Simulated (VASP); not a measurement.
# GaP (Imm2) in VASP: further runs

Runs on GaP. Level: PBE. Tasks: relaxation of the atoms.

Everything below comes from runs of VASP 6.6.1. Logs are shortened: lines on timing, memory, paths and dates and some standing lists are left out, and cuts for length are marked.

## (1) The cell of the first run

Symmetry: Imm2, No. 44, orthorhombic system. The conventional cell has a = 3.891 Å, b = 3.933 Å, c = 5.490 Å, α = 90.00°, β = 90.00°, γ = 90.00°. Within 3.2 Å of Ga (site symmetry mm2) lie 4 P at 2.39 Å. Within 3.2 Å of P (site symmetry mm2) lie 4 Ga at 2.39 Å.

## (2) Relaxation of the atoms, PBE (strained cell)

INCAR reads:

```
SYSTEM = GaP
  PREC = Accurate
  ENCUT = 450
  EDIFF = 1E-7
  ISMEAR = 0
  SIGMA = 0.02
  LREAL = .FALSE.
  LASPH = .TRUE.
  NELM = 120
  ALGO = Normal
  ISIF = 2
  LWAVE = .FALSE.
  LCHARG = .FALSE.
  GGA = PE
  IBRION = 2
  NSW = 60
  EDIFFG = -0.002
  GGA_COMPAT = .FALSE.
  NELMIN = 4
```

KPOINTS reads:

```
Automatic mesh
0
G
  8 8 8
  0 0 0
```

POSCAR reads:

```
GaP
1.0
    0.0146995835      2.7660844701      2.7449102646
    2.7660844701      0.0146995835      2.7449102646
    2.7807840536      2.7807840536      0.0000000000
Ga P
1 1
Direct
    0.0007964974      0.0007964974     -0.0007964974
    0.2492035026      0.2492035026      0.2507964974
```

Potentials or basis: VASP PAW PBE potentials, release 64 (Ga_d, P).

Started as:

```console
> cat potpaw_PBE.64/Ga_d/POTCAR potpaw_PBE.64/P/POTCAR > POTCAR
> mpirun -np 1 vasp_std > vasp.out
```

OUTCAR:

```text
SYSTEM = GaP
   PREC = Accurate
   ENCUT = 450
   EDIFF = 1E-7
   ISMEAR = 0
   LREAL = .FALSE.
   LASPH = .TRUE.
   NELM = 120
   ISIF = 2
   GGA = PE
   IBRION = 2
   NSW = 60
   EDIFFG = -0.002
   NELMIN = 4

 ion  position               nearest neighbor table
   1  0.001  0.001  0.999-   2 2.39   2 2.39   2 2.39   2 2.39
   2  0.249  0.249  0.251-   1 2.39   1 2.39   1 2.39   1 2.39

  LATTYP: Found a body centered orthorhombic cell.
 ALAT       =     3.8910458219
 B/A-ratio  =     1.0106852252
 C/A-ratio  =     1.4108856026

  Lattice vectors:

 A1 = (   2.7660844701,   0.0146995835,  -2.7449102646)
 A2 = (  -2.7660844701,  -0.0146995835,  -2.7449102646)
 A3 = (   0.0146995835,   2.7660844701,   2.7449102646)

Analysis of symmetry for initial positions (statically):
=====================================================================
 Subroutine PRICEL returns:
 Original cell was already a primitive cell.

 Routine SETGRP: Setting up the symmetry group for a
 body centered orthorhombic supercell.

 Subroutine GETGRP returns: Found  4 space group operations
 (whereof  4 operations were pure point group operations)
 out of a pool of  8 trial point group operations.

The static configuration has the point symmetry C_2v.

Analysis of symmetry for dynamics (positions and initial velocities):
=====================================================================
 Subroutine PRICEL returns:
 Original cell was already a primitive cell.

 Routine SETGRP: Setting up the symmetry group for a
 body centered orthorhombic supercell.

 Subroutine GETGRP returns: Found  4 space group operations
 (whereof  4 operations were pure point group operations)
 out of a pool of  8 trial point group operations.

The dynamic configuration has the point symmetry C_2v.

 Subroutine INISYM returns: Found  4 space group operations
 (whereof  4 operations are pure point group operations),
 and found     1 'primitive' translations

----------------------------------------------------------------------------------------

                                     Primitive cell

  volume of cell :      42.0027

  direct lattice vectors                    reciprocal lattice vectors
     0.014699584  2.766084470  2.744910265    -0.181726665  0.181726665  0.182155317
     2.766084470  0.014699584  2.744910265     0.181726665 -0.181726665  0.182155317
     2.780784054  2.780784054  0.000000000     0.179805404  0.179805404 -0.182155317

  length of vectors
     3.896918236  3.896918236  3.932622523     0.315007494  0.315007494  0.312794703

  position of ions in fractional coordinates (direct lattice)
     0.000796497  0.000796497  0.999203503
     0.249203503  0.249203503  0.250796497

  ion indices of the primitive-cell ions
   primitive index   ion index
                 1           1
                 2           2

----------------------------------------------------------------------------------------

 KPOINTS: Automatic mesh

Automatic generation of k-mesh.
 Grid dimensions read from file:
 generate k-points for:    8    8    8

 Generating k-lattice:

  Cartesian coordinates                     Fractional coordinates (reciprocal lattice)
    -0.022715833  0.022715833  0.022769415     0.125000000  0.000000000  0.000000000
     0.022715833 -0.022715833  0.022769415     0.000000000  0.125000000  0.000000000
     0.022475675  0.022475675 -0.022769415     0.000000000  0.000000000  0.125000000

  Length of vectors
     0.039375937  0.039375937  0.039099338

  Shift w.r.t. Gamma in fractional coordinates (k-lattice)
     0.000000000  0.000000000  0.000000000

[... 54 lines left out ...]
   IBRION =      2    ionic relax: 0-MD 1-quasi-New 2-CG
   NFREE  =      1    steps in history (QN), initial steepest desc. (CG)
   ISIF   =      2    stress and relaxation
   ISYM   =      2    0-nonsym 1-usesym 2-fastsym
   POTIM  = 0.5000    time-step for ionic-motion
   TEBEG  =    0.0;   TEEND  =   0.0 temperature during run
   PSTRESS=    0.0 pullay stress
   NELECT =      18.0000    total number of electrons
   NUPDOWN=      -1.0000    fix difference up-down
   EMIN   =  10.00;   EMAX   =-10.00  energy-range for DOS
   EFERMI =   0.00;   METHOD = LEGACY
   ISMEAR =     0;   SIGMA  =   0.02  broadening in eV -4-tet -1-fermi 0-gaus
   EFERMI_NEDOS =   21; number of points for ismear=-14 and -15
   IALGO  =     38    algorithm
   IMIX   =      4    mixing-type and parameters
     AMIX     =   0.40;   BMIX     =  1.00
     AMIX_MAG =   1.60;   BMIX_MAG =  1.00
  volume/ion in A,a.u.               =      21.00       141.72
  Fermi-wavevector in a.u.,A,eV,Ry     =   1.234260  2.332414 20.727093  1.523398
  Thomas-Fermi vector in A             =   2.368957
   LORBIT       =      0    0 simple, 1 ext, 2 COOP (PROOUT), +10 PAW based schemes
   GGA     = PE    functional components
   LHFCALC =     F    Hartree Fock is set to
   AEXX    =    0.0000 exact exchange contribution
   IVDW    =     0    specifies the selected vdW correction
   LEPSILON=     F    determine dielectric tensor
   LRPA    =     F    only Hartree local field effects (RPA)
 conjugate gradient relaxation of ions
 non-spin polarized calculation
 Gauss-broadening in eV      SIGMA  =   0.02
  energy-cutoff  :      450.00
  volume of cell :       42.00
 maximum number of plane-waves:       934
   NGX = 13   NGY = 13   NGZ = 13

--------------------------------------- Ionic step        1  -------------------------------------------

 number of electron      18.0000006 magnetization

 Free energy of the ion-electron system (eV)
  ---------------------------------------------------
  ext. energy  EPLUGINS =         0.00000000
  ---------------------------------------------------
  free energy    TOTEN  =        -9.12320987 eV

  energy without entropy =       -9.12320987  energy(sigma->0) =       -9.12320987

------------------------ aborting loop because EDIFF is reached ----------------------------------------

  FORCE on cell =-STRESS in cart. coord.  units (eV):
  Direction    XX          YY          ZZ          XY          YZ          ZX
  --------------------------------------------------------------------------------------
  -------------------------------------------------------------------------------------
  Total       -0.1992052     -0.1992052     -0.0563854     -0.1682341      0.0000000      0.0000000
  in kB       -7.5986154     -7.5986154     -2.1508011     -6.4172322      0.0000000      0.0000000
  external PRESSURE =      -5.7826773 kB  Pullay stress =       0.0000000 kB

 VOLUME and BASIS-vectors are now :
 -----------------------------------------------------------------------------
  energy-cutoff  :      450.00
  volume of cell :       42.00
      direct lattice vectors                 reciprocal lattice vectors
     0.014699584  2.766084470  2.744910265    -0.181726665  0.181726665  0.182155317
     2.766084470  0.014699584  2.744910265     0.181726665 -0.181726665  0.182155317
     2.780784054  2.780784054  0.000000000     0.179805404  0.179805404 -0.182155317

 POSITION                                       TOTAL-FORCE (eV/Angst)
 -----------------------------------------------------------------------------------
      2.78078      2.78078      0.00437         0.000000      0.000000     -0.012489
      1.39039      1.39039      1.36808        -0.000000     -0.000000      0.012489
 -----------------------------------------------------------------------------------
    total drift:                                0.000000      0.000000      0.000104

  FREE ENERGIE OF THE ION-ELECTRON SYSTEM (eV)
  ---------------------------------------------------
  free  energy   TOTEN  =        -9.1232098688 eV

  energy  without entropy=       -9.1232098688  energy(sigma->0) =       -9.12320987

--------------------------------------- Ionic step        2  -------------------------------------------

 number of electron      18.0000006 magnetization

 Free energy of the ion-electron system (eV)
  ---------------------------------------------------
  ext. energy  EPLUGINS =         0.00000000
  ---------------------------------------------------
  free energy    TOTEN  =        -9.12321828 eV

  energy without entropy =       -9.12321828  energy(sigma->0) =       -9.12321828

 E-fermi :   4.4470     XC(G=0):  -9.6657

 val. band max:        4.3097261241   @ k =   0.0000   0.0000   0.0000
 cond. band min:       5.7893266658   @ k =   0.5000  -0.0000   0.0000
 fundamental gap:      1.4796005417
 Fermi energy:         4.4469861915

 k-point     1 :       0.0000    0.0000    0.0000
  band No.  band energies     occupation
      1     -10.2126      2.00000
      2     -10.2119      2.00000
      3     -10.2099      2.00000
      4     -10.1233      2.00000
      5     -10.1219      2.00000
      6      -7.9370      2.00000
      7       4.2336      2.00000
      8       4.3064      2.00000
      9       4.3097      2.00000
     10       5.8018      0.00000
     11       8.1270      0.00000
     12       8.1730      0.00000
     13       8.2460      0.00000
[... 354 lines left out ...]
  band No.  band energies     occupation
      1     -10.2519      2.00000
      2     -10.1956      2.00000
      3     -10.1932      2.00000
      4     -10.1283      2.00000
      5     -10.1174      2.00000
      6      -7.2479      2.00000
      7       1.0542      2.00000
      8       3.1867      2.00000
      9       3.2466      2.00000
     10       7.1234      0.00000
     11       8.0535      0.00000
     12       9.7932      0.00000
     13       9.9099      0.00000

 [... further k-points ...]
[... 5 lines left out ...]
  --------------------------------------------------------------------------------------
  -------------------------------------------------------------------------------------
  Total       -0.1999154     -0.1999154     -0.0569747     -0.1757624      0.0000000      0.0000000
  in kB       -7.6257071     -7.6257071     -2.1732826     -6.7043966      0.0000000      0.0000000
  external PRESSURE =      -5.8082323 kB  Pullay stress =       0.0000000 kB

 VOLUME and BASIS-vectors are now :
 -----------------------------------------------------------------------------
  energy-cutoff  :      450.00
  volume of cell :       42.00
      direct lattice vectors                 reciprocal lattice vectors
     0.014699584  2.766084470  2.744910265    -0.181726665  0.181726665  0.182155317
     2.766084470  0.014699584  2.744910265     0.181726665 -0.181726665  0.182155317
     2.780784054  2.780784054  0.000000000     0.179805404  0.179805404 -0.182155317

 POSITION                                       TOTAL-FORCE (eV/Angst)
 -----------------------------------------------------------------------------------
      2.78078      2.78078      0.00377         0.000000      0.000000     -0.001504
      1.39039      1.39039      1.36869         0.000000      0.000000      0.001504
 -----------------------------------------------------------------------------------
    total drift:                                0.000000      0.000000      0.000115

  FREE ENERGIE OF THE ION-ELECTRON SYSTEM (eV)
  ---------------------------------------------------
  free  energy   TOTEN  =        -9.1232182760 eV

  energy  without entropy=       -9.1232182760  energy(sigma->0) =       -9.12321828

 reached required accuracy - stopping structural energy minimisation
```

Wall time 68 s (1 thread of Oxide Virtual Turin-like, shared host); peak memory 0.15 GiB.

Results:

- Free energy: -9.1232 eV
- Energy gained by relaxing: 0.0 meV/atom
- Ionic steps: 2
- Pressure after relaxing: -0.6 GPa
- Band gap on the k mesh: 1.48 eV (least direct gap 1.49 eV)

Final structure:
```
CELL_PARAMETERS angstrom
0.01470 2.76608 2.74491
2.76608 0.01470 2.74491
2.78078 2.78078 0.00000
ATOMIC_POSITIONS crystal
Ga 0.00069 0.00069 0.99931
P 0.24931 0.24931 0.25069
```

Caveat: the cell differs from its parent crystal (strained cell).

## (3) Relaxation of the atoms, PBE (strained cell)

INCAR reads:

```
  PREC = Accurate
  ENCUT = 450
  EDIFF = 1E-7
  ISMEAR = 0
  SIGMA = 0.02
  LREAL = False
  LASPH = True
  NELM = 120
  ALGO = Normal
  ISIF = 2
  LWAVE = False
  LCHARG = False
  GGA = PE
  IBRION = 2
  NSW = 60
  EDIFFG = -0.002
  GGA_COMPAT = False
  NELMIN = 4
```

KPOINTS reads:

```
Automatic mesh
0
Gamma
  8 8 8
```

POSCAR reads:

```
GaP
1.0
    0.0144638470      2.7663202066      2.7425057283
    2.7663202066      0.0144638470      2.7425057283
    2.7807840536      2.7807840536      0.0000000000
Ga P
1 1
Direct
    0.0006801046      0.0006801046     -0.0006801046
    0.2493198954      0.2493198954      0.2506801046
```

Potentials or basis: VASP PAW PBE potentials, release 64 (Ga_d, P).

Started as:

```console
> cat potpaw_PBE.64/Ga_d/POTCAR potpaw_PBE.64/P/POTCAR > POTCAR
> mpirun -np 1 vasp_std > vasp.out
```

Run time: 55 s. Hardware: 1 thread of Oxide Virtual Turin-like, shared host; peak memory 0.15 GiB.

The run converged. Its results:

| Property | Result |
| --- | --- |
| Free energy | -9.1232 eV |
| Pressure after relaxing | -0.5 GPa |
| Band gap on the k mesh | 1.48 eV (least direct gap 1.49 eV) |

Stress tensor (GPa, compression positive):
```
-0.73 -0.66  0.00
-0.66 -0.73  0.00
 0.00  0.00 -0.12
```

Final structure:
```
Ga P
1.0
     0.01446    2.76632    2.74251
     2.76632    0.01446    2.74251
     2.78078    2.78078    0.00000
Ga P
1 1
Cartesian
  2.7808 2.7808 0.0037
  1.3904 1.3904 1.3675
```

Levels at points of the mesh, in eV from the valence-band top:
```
           k point  band 6  band 7  band 8  band 9  band 10  band 11  band 12  band 13
(0.00, 0.00, 0.00)  -12.26   -0.08   -0.01    0.00     1.49     3.82     3.86     3.93
(0.50, 0.00, 0.00)  -10.28   -6.45   -1.17   -1.07     1.48     4.63     4.73     8.16
(0.50, 0.50, 0.00)   -9.43   -6.58   -2.68   -2.57     1.62     1.81    10.27    10.32
(0.00, 0.00, 0.50)  -10.33   -6.47   -1.09   -1.05     1.58     4.71     4.74     8.20
(0.50, 0.00, 0.50)   -9.47   -6.63   -2.57   -2.57     1.72     1.85    10.27    10.29
```

Caveat: the cell differs from its parent crystal (strained cell).
